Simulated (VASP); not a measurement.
Here is a VASP 6.6.1 calculation.

The input INCAR:

```
SYSTEM = MoSeS
PREC     = Accurate       ! precision mode
ENCUT    = 400            ! plane-wave cutoff, eV
EDIFF    = 1E-6           ! SCF threshold, eV
ISMEAR   = 0              ! smearing method
SIGMA    = 0.04           ! smearing width, eV
LREAL    = .FALSE.        ! projectors in reciprocal space
LASPH    = .TRUE.         ! aspherical terms in the spheres
NELM     = 120            ! most SCF steps
ALGO     = Normal         ! electronic algorithm
ISIF     = 2              ! what is computed and relaxed
LWAVE    = .FALSE.        ! write WAVECAR
LCHARG   = .TRUE.         ! write CHGCAR
LDIPOL   = .TRUE.       
IDIPOL   = 3            
DIPOL    = 0.5 0.5 0.630
GGA      = PS             ! functional
LELF     = .TRUE.         ! ELF
LVHAR    = .TRUE.       
LVACPOTAV= .TRUE.       
NBANDS   = 20             ! bands
GGA_COMPAT= .FALSE.      
NELMDL   = -8
```

Contents of KPOINTS:

```
Automatic mesh
0
G
  12 12 1
  0 0 0
```

The input POSCAR:

```
MoSeS
1.0
    3.1742892627      0.0000000000      0.0000000000
   -1.5871446313      2.7490151404      0.0000000000
    0.0000000000      0.0000000000     24.9400000000
S Mo Se
1 1 1
Direct
    0.0000000000      0.0000000000      0.5659293224
    0.3333333333      0.6666666667      0.6274627594
    0.0000000000      0.0000000000      0.6959676383
```

Potentials or basis: VASP PAW PBE potentials, release 64 (S, Mo_sv, Se).

Launch:

```console
$ cat potpaw_PBE.64/S/POTCAR potpaw_PBE.64/Mo_sv/POTCAR potpaw_PBE.64/Se/POTCAR > POTCAR
$ mpirun -np 1 vasp_std > vasp.out
```

Q: Predict the band gap on the k mesh.

A: 1.71 eV (least direct gap 1.81 eV).

Q: What does it give for the largest force?

A: 0.046 eV/Å.

Forces in eV/Å, atoms in the order of the input:
```
S    0.000  0.000 -0.005
Mo   0.000  0.000 -0.042
Se   0.000  0.000  0.046
```

Caveat: the PAW data sets were made with another functional, which shifts forces and pressure a little.

The PBEsol single point behind this (3 atoms in its input) took 97 s on one MPI rank of Intel Xeon Platinum 8259CL (Skylake/Cascade Lake). The host was shared with other jobs.
